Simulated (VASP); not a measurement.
WS2: single point with PBEsol+D3(BJ)

The system is WS2, a slab with vacuum.

```xyz
3
Lattice="3.0456 0.0000 0.0000 -1.5228 2.6376 0.0000 0.0000 0.0000 16.5129" Properties=species:S:1:pos:R:3 pbc="T T T"
W     0.0000    1.7584    0.0000
S     1.5043    0.8792   14.9796
S     1.5413    0.8792    1.5333
```

This cell differs from its parent crystal: atoms displaced along a vibrational mode, the cell strained.

- Program: VASP 6.6.1
- Task: single point
- Functional: PBEsol
- Dispersion: D3(BJ)
- Potentials or basis: VASP PAW PBE potentials, release 64 (W_sv, S)
- Cutoff: 520 eV
- k mesh: 12 × 12 × 2
- Occupations: gaussian, width 0.05 eV
- Spin: no spin polarisation

```json
{
  "Largest force": "1.643 eV/Å",
  "Band gap on the k mesh": "2.12 eV (least direct gap 2.25 eV)",
  "Dispersion energy per atom": "-0.268 eV"
}
```

Forces on the atoms (eV/Å):
```
W    0.000  0.008  0.000
S    0.239 -0.004 -1.625
S   -0.239 -0.004  1.625
```

Levels at points of the mesh, in eV from the valence-band top:
```
           k point  band 11  band 12  band 13  band 14  band 15  band 16
(0.00, 0.00, 0.00)    -1.57    -1.57    -0.27     3.31     3.32     3.61
(0.50, 0.00, 0.00)    -2.30    -1.06    -1.00     3.48     3.80     4.30
(0.00, 0.50, 0.00)    -2.30    -1.06    -1.00     3.48     3.80     4.31
(0.00, 0.00, 0.50)    -1.57    -1.57    -0.27     3.31     3.32     3.61
(0.50, 0.00, 0.50)    -2.30    -1.06    -1.00     3.48     3.80     4.30
(0.00, 0.50, 0.50)    -2.30    -1.06    -1.00     3.48     3.80     4.31
```

It took 2.8 min on 1 thread of AMD EPYC 9R45 96-Core Processor (Zen 5), with other jobs on the host, peak memory 0.36 GiB.

Caveat: the cell differs from its parent crystal (atoms displaced along a vibrational mode, the cell strained); there is no dipole correction, which matters where the two faces differ; the PAW data sets were made with another functional, which shifts forces and pressure a little; spin-orbit coupling is left out, which moves the levels of the heavy elements.
